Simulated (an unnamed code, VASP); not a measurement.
**LiCl in VASP and in the unnamed code**

File INCAR:

```
PREC = Accurate
ENCUT = 750
EDIFF = 1E-7
ISMEAR = 0
SIGMA = 0.02
LREAL = F
LASPH = T
NELM = 120
ALGO = Normal
ISIF = 3
LWAVE = F
LCHARG = F
IBRION = 2
NSW = 100
EDIFFG = -0.005
GGA_COMPAT = F
NELMIN = 4
```

The input KPOINTS:

```
regular mesh
0
Gamma
  8 8 8
```

The input POSCAR:

```
LiCl
1.0
    0.0000000000      2.4820709611      2.4820709611
    2.4820709611      0.0000000000      2.4820709611
    2.4820709611      2.4820709611      0.0000000000
Li Cl
1 1
Direct
    0.0000000000      0.0000000000      0.0000000000
    0.5000000000      0.5000000000      0.5000000000
```

Input for the unnamed code:

```yaml
crystal:
  lattice:
    - [0.0, 2.4820709611, 2.4820709611]
    - [2.4820709611, 0.0, 2.4820709611]
    - [2.4820709611, 2.4820709611, 0.0]
  atoms:
    - { symbol: Li, position: [0.0, 0.0, 0.0] }
    - { symbol: Cl, position: [0.5, 0.5, 0.5] }
basis:
  ecutwfc: 420
kpoints:
  mp_grid: { grid: [8, 8, 8] }
hamiltonian:
  xc: lda
scf:
  occupations: { method: gaussian, width: 0.02 }
output:
  forces: true
  stress: true
  eigenvalues: true
  write_density: true
  write_potential: true
  elf: true
  volumetric_format: npy
relax:
  adjacent_minimum: "off"
  f_tol: 0.005
  max_steps: 80
  cell: { stress_tol: 0.05 }
```

Alike in both runs: task relaxation of cell and atoms; functional LDA; k mesh 8 × 8 × 8; occupations gaussian, width 0.02 eV; no spin polarisation.

|  | VASP | unnamed code |
| --- | --- | --- |
| version | VASP 6.6.1 | unnamed code |
| potentials or method | VASP PAW LDA potentials, release 64 (Li_sv, Cl) | scalar-relativistic, plane waves, PAW |
| plane-wave cutoff (eV) | 750 | 420 |
| valence electrons in the cell | 10 | 10 |

|  | VASP | unnamed code | unnamed code less VASP |
| --- | --- | --- | --- |
| gap on the k mesh at the Fermi level, each at its own relaxed structure (eV) | 6.52 | 6.49 | -0.026 |
| relaxed volume (Å³/atom) | 15.28 | 15.29 | +0.015 |
| relaxed length of the cell vector where the two differ most in proportion (Å) | 3.509 | 3.510 | +0.0011 |

LDA's correlation is that of Perdew and Zunger in VASP and of Perdew and Wang (1992) in the unnamed code.

How long it took:

- unnamed code: 1.4 s of wall time on 1 thread of an Arm Neoverse V2, started by `dft run input.yaml --threads 1 --pin off --max-ram 1228MiB --backend cpu --events-out ev --progress --plain --runs-dir out`.

Each time is that of a single run on a shared host, so it is rough. The unnamed code's time covers its whole relaxation, of 2 steps. The unnamed code was a development build. These times show the scale of the cost.
